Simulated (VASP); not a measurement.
# BN (P6_3mc) in VASP: notebook

The runs below take BN through single point, relaxation of the atoms, with PBEsol.

Everything below comes from runs of VASP 6.6.1. Logs are shortened: lines on timing, memory, paths and dates and some standing lists are left out, and cuts for length are marked.

### Step 1. The cell of the first run

The structure is hexagonal, space group P6_3mc (No. 186). Conventional cell: a = 2.539 Å, b = 2.539 Å, c = 4.266 Å, α = 90.00°, β = 90.00°, γ = 120.00°. Within 2.1 Å of B (site symmetry 3m) lie 4 N at 1.56 to 1.60 Å. N (site symmetry 3m) has 4 B at 1.56 to 1.60 Å within 2.1 Å.

### Step 2. Single point, PBEsol

INCAR

```
  PREC = Accurate
  ENCUT = 600
  EDIFF = 1E-6
  ISMEAR = 0
  SIGMA = 0.01
  LREAL = F
  LASPH = T
  NELM = 120
  ALGO = Normal
  ISIF = 2
  LWAVE = F
  LCHARG = F
  GGA = PS
  NBANDS = 16
  GGA_COMPAT = F
```

KPOINTS

```
Automatic mesh
0
Gamma
  9 9 6
```

POSCAR

```
BN
1.0
    2.5385370396      0.0000000000      0.0000000000
   -1.2692685198      2.1984375648      0.0000000000
    0.0000000000      0.0000000000      4.2656941373
B N
2 2
Direct
    0.3333333333      0.6666666667     -0.0002814119
    0.6666666667      0.3333333333      0.4997185881
    0.3333333333      0.6666666667      0.3742814119
    0.6666666667      0.3333333333      0.8742814119
```

Potentials or basis: VASP PAW PBE potentials, release 64 (B, N).

Started as:

```sh
$ cat potpaw_PBE.64/B/POTCAR potpaw_PBE.64/N/POTCAR > POTCAR
$ mpirun -np 1 vasp_std > vasp.out
```

OUTCAR:

```text
PREC = Accurate
   ENCUT = 600
   EDIFF = 1E-6
   ISMEAR = 0
   LREAL = F
   LASPH = T
   NELM = 120
   ISIF = 2
   GGA = PS

 ion  position               nearest neighbor table
   1  0.333  0.667  1.000-   4 1.56   4 1.56   4 1.56   3 1.60
   2  0.667  0.333  0.500-   3 1.56   3 1.56   3 1.56   4 1.60
   3  0.333  0.667  0.374-   2 1.56   2 1.56   2 1.56   1 1.60
   4  0.667  0.333  0.874-   1 1.56   1 1.56   1 1.56   2 1.60

  LATTYP: Found a hexagonal cell.
 ALAT       =     2.5385370396
 C/A-ratio  =     1.6803749840

  Lattice vectors:

 A1 = (   2.5385370396,   0.0000000000,   0.0000000000)
 A2 = (  -1.2692685198,   2.1984375648,   0.0000000000)
 A3 = (   0.0000000000,   0.0000000000,   4.2656941373)

Analysis of symmetry for initial positions (statically):
=====================================================================
 Subroutine PRICEL returns:
 Original cell was already a primitive cell.

 Routine SETGRP: Setting up the symmetry group for a
 hexagonal supercell.

 Subroutine GETGRP returns: Found 12 space group operations
 (whereof  6 operations were pure point group operations)
 out of a pool of 24 trial point group operations.

The static configuration has the point symmetry C_3v.
 The point group associated with its full space group is C_6v.

Analysis of symmetry for dynamics (positions and initial velocities):
=====================================================================
 Subroutine PRICEL returns:
 Original cell was already a primitive cell.

 Routine SETGRP: Setting up the symmetry group for a
 hexagonal supercell.

 Subroutine GETGRP returns: Found 12 space group operations
 (whereof  6 operations were pure point group operations)
 out of a pool of 24 trial point group operations.

The dynamic configuration has the point symmetry C_3v.
 The point group associated with its full space group is C_6v.

 Subroutine INISYM returns: Found 12 space group operations
 (whereof  6 operations are pure point group operations),
 and found     1 'primitive' translations

----------------------------------------------------------------------------------------

                                     Primitive cell

  volume of cell :      23.8061

  direct lattice vectors                    reciprocal lattice vectors
     2.538537040  0.000000000  0.000000000     0.393927677  0.227434251  0.000000000
    -1.269268520  2.198437565  0.000000000     0.000000000  0.454868501  0.000000000
     0.000000000  0.000000000  4.265694137     0.000000000  0.000000000  0.234428435

  length of vectors
     2.538537040  2.538537040  4.265694137     0.454868501  0.454868501  0.234428435

  position of ions in fractional coordinates (direct lattice)
     0.333333333  0.666666667  0.999718588
     0.666666667  0.333333333  0.499718588
     0.333333333  0.666666667  0.374281412
     0.666666667  0.333333333  0.874281412

  ion indices of the primitive-cell ions
   primitive index   ion index
                 1           1
                 2           2
                 3           3
                 4           4

----------------------------------------------------------------------------------------

 KPOINTS: Automatic mesh

Automatic generation of k-mesh.
 Grid dimensions read from file:
 generate k-points for:    9    9    6

 Generating k-lattice:

  Cartesian coordinates                     Fractional coordinates (reciprocal lattice)
     0.043769742  0.025270472  0.000000000     0.111111111 -0.000000000  0.000000000
     0.000000000  0.050540945  0.000000000     0.000000000  0.111111111  0.000000000
     0.000000000  0.000000000  0.039071406     0.000000000  0.000000000  0.166666667

  Length of vectors
     0.050540945  0.050540945  0.039071406

  Shift w.r.t. Gamma in fractional coordinates (k-lattice)
     0.000000000  0.000000000  0.000000000

 Subroutine IBZKPT returns following result:
 ===========================================

 Found     48 irreducible k-points:

 Following reciprocal coordinates:
            Coordinates               Weight
  0.000000  0.000000  0.000000      1.000000
  0.111111  0.000000  0.000000      6.000000
  0.222222  0.000000  0.000000      6.000000
  0.333333  0.000000  0.000000      6.000000
  0.444444  0.000000  0.000000      6.000000
  0.111111  0.111111  0.000000      6.000000
[... 16 lines left out ...]
  0.333333  0.222222  0.166667     24.000000
  0.333333  0.333333  0.166667      4.000000
 [... further k-points ...]
   k-points           NKPTS =     48   k-points in BZ     NKDIM =     48   number of bands    NBANDS=     16
   number of dos      NEDOS =    301   number of ions     NIONS =      4
   total plane-waves  NPLWV =  14400
   dimension x,y,z NGX =    20 NGY =   20 NGZ =   36
   dimension x,y,z NGXF=    40 NGYF=   40 NGZF=   72
   ions per type =               2   2
   NGX,Y,Z   is equivalent  to a cutoff of  13.10, 13.10, 14.03 a.u.
   NGXF,Y,Z  is equivalent  to a cutoff of  26.20, 26.20, 28.06 a.u.
 SYSTEM =  unknown system
   PREC   = accura    normal or accurate (medium, high low for compatibility)
   ISTART =      0    job   : 0-new  1-cont  2-samecut
   ICHARG =      2    charge: 1-file 2-atom 10-const
   ISPIN  =      1    spin polarized calculation?
   LNONCOLLINEAR =      F non collinear calculations
   LSORBIT =      F    spin-orbit coupling
   LASPH  =      T    aspherical Exc in radial PAW
   ENCUT  =  600.0 eV  44.10 Ry    6.64 a.u.   5.07  5.07  8.52*2*pi/ulx,y,z
   NELM   =    120;   NELMIN=  2; NELMDL= -5     # of ELM steps
   EDIFF  = 0.1E-05   stopping-criterion for ELM
   LREAL  =      F    real-space projection
   EDIFFG = 0.1E-04   stopping-criterion for IOM
   NSW    =      0    number of steps for IOM
   IBRION =     -1    ionic relax: 0-MD 1-quasi-New 2-CG
   NFREE  =      0    steps in history (QN), initial steepest desc. (CG)
   ISIF   =      2    stress and relaxation
   ISYM   =      2    0-nonsym 1-usesym 2-fastsym
   POTIM  = 0.5000    time-step for ionic-motion
   TEBEG  =    0.0;   TEEND  =   0.0 temperature during run
   PSTRESS=    0.0 pullay stress
   NELECT =      16.0000    total number of electrons
   NUPDOWN=      -1.0000    fix difference up-down
   EMIN   =  10.00;   EMAX   =-10.00  energy-range for DOS
   EFERMI =   0.00;   METHOD = LEGACY
   ISMEAR =     0;   SIGMA  =   0.01  broadening in eV -4-tet -1-fermi 0-gaus
   EFERMI_NEDOS =   21; number of points for ismear=-14 and -15
   IALGO  =     38    algorithm
   IMIX   =      4    mixing-type and parameters
     AMIX     =   0.40;   BMIX     =  1.00
     AMIX_MAG =   1.60;   BMIX_MAG =  1.00
  volume/ion in A,a.u.               =       5.95        40.16
  Fermi-wavevector in a.u.,A,eV,Ry     =   1.434011  2.709887 27.978837  2.056387
  Thomas-Fermi vector in A             =   2.553466
   LORBIT       =      0    0 simple, 1 ext, 2 COOP (PROOUT), +10 PAW based schemes
   GGA     = PS    functional components
   LHFCALC =     F    Hartree Fock is set to
   AEXX    =    0.0000 exact exchange contribution
   IVDW    =     0    specifies the selected vdW correction
   LEPSILON=     F    determine dielectric tensor
   LRPA    =     F    only Hartree local field effects (RPA)
 non-spin polarized calculation
 Gauss-broadening in eV      SIGMA  =   0.01
  energy-cutoff  :      600.00
  volume of cell :       23.81
 maximum number of plane-waves:       813
   NGX = 11   NGY = 11   NGZ = 17

 number of electron      16.0000001 magnetization

 Free energy of the ion-electron system (eV)
  ---------------------------------------------------
  ext. energy  EPLUGINS =         0.00000000
  ---------------------------------------------------
  free energy    TOTEN  =       -36.61847426 eV

  energy without entropy =      -36.61847426  energy(sigma->0) =      -36.61847426

 E-fermi :   7.5469     XC(G=0): -12.9713

 val. band max:        7.4412716969   @ k =   0.0000   0.0000   0.0000
 cond. band min:      12.3583726823   @ k =   0.3333   0.3333   0.0000
 fundamental gap:      4.9171009854
 Fermi energy:         7.5468776822

 k-point     1 :       0.0000    0.0000    0.0000
  band No.  band energies     occupation
      1     -12.9180      2.00000
      2      -8.8886      2.00000
      3      -3.5468      2.00000
      4       5.4362      2.00000
      5       5.4362      2.00000
      6       7.1088      2.00000
[... 8 lines left out ...]
     15      19.2451      0.00000
     16      23.2093      0.00000

 k-point     2 :       0.1111    0.0000    0.0000
  band No.  band energies     occupation
      1     -12.6467      2.00000
      2      -8.6775      2.00000
      3      -3.2764      2.00000
      4       4.2453      2.00000
      5       4.9513      2.00000
      6       6.4491      2.00000
[... 8 lines left out ...]
     15      20.0080      0.00000
     16      22.8211      0.00000

 k-point     3 :       0.2222    0.0000    0.0000
  band No.  band energies     occupation
      1     -11.8488      2.00000
      2      -8.0977      2.00000
      3      -2.4846      2.00000
      4       1.7087      2.00000
      5       3.9690      2.00000
      6       4.2391      2.00000
[... 8 lines left out ...]
     15      21.8036      0.00000
     16      22.3744      0.00000

 k-point     4 :       0.3333    0.0000    0.0000
  band No.  band energies     occupation
      1     -10.5918      2.00000
      2      -7.4049      2.00000
      3      -1.2724      2.00000
      4      -0.7603      2.00000
      5       1.8281      2.00000
      6       3.0920      2.00000
[... 8 lines left out ...]
     15      22.9182      0.00000
     16      23.7195      0.00000
[... 324 lines left out ...]
 k-point    22 :       0.2222    0.2222    0.1667
  band No.  band energies     occupation
      1      -9.7469      2.00000
      2      -7.3690      2.00000
      3      -1.0064      2.00000
      4       0.0213      2.00000
      5       0.6897      2.00000
      6       1.9252      2.00000
[... 8 lines left out ...]
     15      22.4191      0.00000
     16      23.6022      0.00000

 k-point    23 :       0.3333    0.2222    0.1667
  band No.  band energies     occupation
      1      -8.4247      2.00000
      2      -7.1972      2.00000
      3      -1.7010      2.00000
      4      -0.6009      2.00000
      5       0.4290      2.00000
      6       1.7251      2.00000
[... 8 lines left out ...]
     15      23.2165      0.00000
     16      23.7391      0.00000

 k-point    24 :       0.3333    0.3333    0.1667
  band No.  band energies     occupation
      1      -7.5114      2.00000
      2      -7.5114      2.00000
      3      -1.6557      2.00000
      4      -0.3870      2.00000
      5      -0.3870      2.00000
      6       1.4528      2.00000
[... 8 lines left out ...]
     15      23.2832      0.00000
     16      23.2832      0.00000

 [... further k-points ...]
[... 5 lines left out ...]
  --------------------------------------------------------------------------------------
  -------------------------------------------------------------------------------------
  Total        0.0774651      0.0774651     -2.1506700      0.0000000      0.0000000      0.0000000
  in kB        5.2134988      5.2134988   -144.7428110      0.0000000      0.0000000      0.0000000
  external PRESSURE =     -44.7719378 kB  Pullay stress =       0.0000000 kB

 VOLUME and BASIS-vectors are now :
 -----------------------------------------------------------------------------
  energy-cutoff  :      600.00
  volume of cell :       23.81
      direct lattice vectors                 reciprocal lattice vectors
     2.538537040  0.000000000  0.000000000     0.393927677  0.227434251  0.000000000
    -1.269268520  2.198437565  0.000000000     0.000000000  0.454868501  0.000000000
     0.000000000  0.000000000  4.265694137     0.000000000  0.000000000  0.234428435

 POSITION                                       TOTAL-FORCE (eV/Angst)
 -----------------------------------------------------------------------------------
     -0.00000      1.46563      4.26449        -0.000000      0.000000      0.010693
      1.26927      0.73281      2.13165         0.000000      0.000000      0.010693
     -0.00000      1.46563      1.59657        -0.000000      0.000000     -0.010693
      1.26927      0.73281      3.72942         0.000000      0.000000     -0.010693
 -----------------------------------------------------------------------------------
    total drift:                               -0.000000     -0.000000     -0.000776

  FREE ENERGIE OF THE ION-ELECTRON SYSTEM (eV)
  ---------------------------------------------------
  free  energy   TOTEN  =       -36.6184742554 eV

  energy  without entropy=      -36.6184742554  energy(sigma->0) =      -36.61847426
```

It took 28 s on 1 thread of Intel Xeon 8259CL, shared host; peak memory 0.14 GiB.

What came out:

* Free energy: -36.6185 eV
* Pressure: -4.5 GPa
* Largest force: 0.011 eV/Å
* Band gap on the k mesh: 4.92 eV (least direct gap 7.97 eV)

Forces on the atoms (eV/Å):
```
B    0.000  0.000  0.011
B    0.000  0.000  0.011
N    0.000  0.000 -0.011
N    0.000  0.000 -0.011
```

Stress tensor (GPa, compression positive):
```
  0.52   0.00   0.00
  0.00   0.52   0.00
  0.00   0.00 -14.47
```

Caveat: the stress differs along the axes, from -14 to 1 GPa; the PAW data sets were made with another functional, which shifts forces and pressure a little. A k mesh can miss the band edges.

### Step 3. Single point, PBEsol (strained cell)

INCAR

```
ALGO = Normal
EDIFF = 1E-6
ENCUT = 600
GGA = PS
GGA_COMPAT = False
ISIF = 2
ISMEAR = 0
LASPH = True
LCHARG = False
LREAL = False
LWAVE = False
NBANDS = 16
NELM = 120
PREC = Accurate
SIGMA = 0.02
```

KPOINTS

```
k-points
0
Gamma
  9 9 6
```

POSCAR

```
BN
1.0
    2.5856764358      0.0000000000      0.0000000000
   -1.2928382179      2.2392614793      0.0000000000
    0.0000000000      0.0000000000      4.2656941373
B N
2 2
Direct
    0.3333333333      0.6666666667     -0.0004270126
    0.6666666667      0.3333333333      0.4995729874
    0.3333333333      0.6666666667      0.3744270126
    0.6666666667      0.3333333333      0.8744270126
```

Potentials or basis: VASP PAW PBE potentials, release 64 (B, N).

Started as:

```sh
$ cat potpaw_PBE.64/B/POTCAR potpaw_PBE.64/N/POTCAR > POTCAR
$ mpirun -np 1 vasp_std > vasp.out
```

It took 30 s on 1 thread of Intel Xeon 8259CL, shared host; peak memory 0.16 GiB.

Results (log left out):

```yaml
Free_energy: -36.5709 eV
Pressure: -17.3 GPa
Largest_force: 0.003 eV/Å
Band_gap_on_the_k_mesh: 5.06 eV (least direct gap 7.96 eV)
```

Forces on the atoms (eV/Å):
```
B    0.000  0.000  0.003
B    0.000  0.000  0.003
N    0.000  0.000 -0.003
N    0.000  0.000 -0.003
```

Stress tensor (GPa, compression positive):
```
-17.97   0.00   0.00
  0.00 -17.97   0.00
  0.00   0.00 -15.91
```

Levels at points of the mesh, in eV from the valence-band top:
```
           k point  band 6  band 7  band 8  band 9  band 10  band 11
(0.00, 0.00, 0.00)   -0.23    0.00    0.00    8.12     8.12     8.35
(0.00, 0.00, 0.50)   -1.14   -1.14   -1.14    8.99     8.99     9.62
```

Caveat: the cell differs from its parent crystal (strained cell); the cell stands under tension; the PAW data sets were made with another functional, which shifts forces and pressure a little. A k mesh can miss the band edges.

(Continued in part 2 of 2.)
